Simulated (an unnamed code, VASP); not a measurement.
# SnO2 in VASP and in the unnamed code

```
Sn O
1.0
     4.72127    0.20656    0.00000
     0.20669    4.72425    0.00000
     0.00000    0.00000    3.19002
Sn O
2 4
Direct
  0.50000 0.50000 0.50000
  0.00000 0.00000 0.00000
  0.30557 0.30657 0.00000
  0.80557 0.19343 0.50000
  0.19443 0.80657 0.50000
  0.69443 0.69343 0.00000
```

Change from the starting cell: strain +0.0875 x Voigt [0, 0, 0, 0, 0, 1], atoms carried along.

Alike in both runs: task single point; functional LDA; k mesh 6 × 6 × 8; occupations gaussian, width 0.05 eV; no spin polarisation.

```csv
,VASP,unnamed code
version,VASP 6.6.1,unnamed code
potentials or method,"VASP PAW LDA potentials, release 64 (Sn_d, O)","scalar-relativistic, plane waves, PAW"
plane-wave cutoff (eV),520,420
valence electrons in the cell,52,52
```

```csv
,VASP,unnamed code,unnamed code less VASP
gap on the k mesh at the Fermi level (eV),1.19,1.15,-0.036
least direct gap on the mesh (eV),1.19,1.15,-0.036
pressure (GPa),3.2,2.1,-1.07
"traceless stress, the component that is largest in VASP (GPa)",-18.58,-18.43,+0.150
rms of the force components (eV/Å),0.173,0.174,+0.0010
```

LDA's correlation is that of Perdew and Zunger in VASP and of Perdew and Wang (1992) in the unnamed code. Atom by atom the forces differ by 0.011 eV/Å (rms over components).

Cost of the runs:

|  | VASP | unnamed code |
| --- | --- | --- |
| wall time | not given | 22 s |
| run on | 1 core | 1 thread |
| processor | Intel Xeon 6975P-C (Granite Rapids) | Intel Xeon at 2.5 GHz (Skylake/Cascade Lake) |
| launch command | `mpirun -np 1 vasp_std > vasp.out` | `dft run input.yaml --threads 1 --pin off --max-ram 2560MiB --backend cpu --events-out ev --progress --plain --runs-dir out` |

Each run was timed once on a shared host, so it is rough. A time includes anything else that the run computed. The unnamed code was a development build. These times show the scale of the cost.
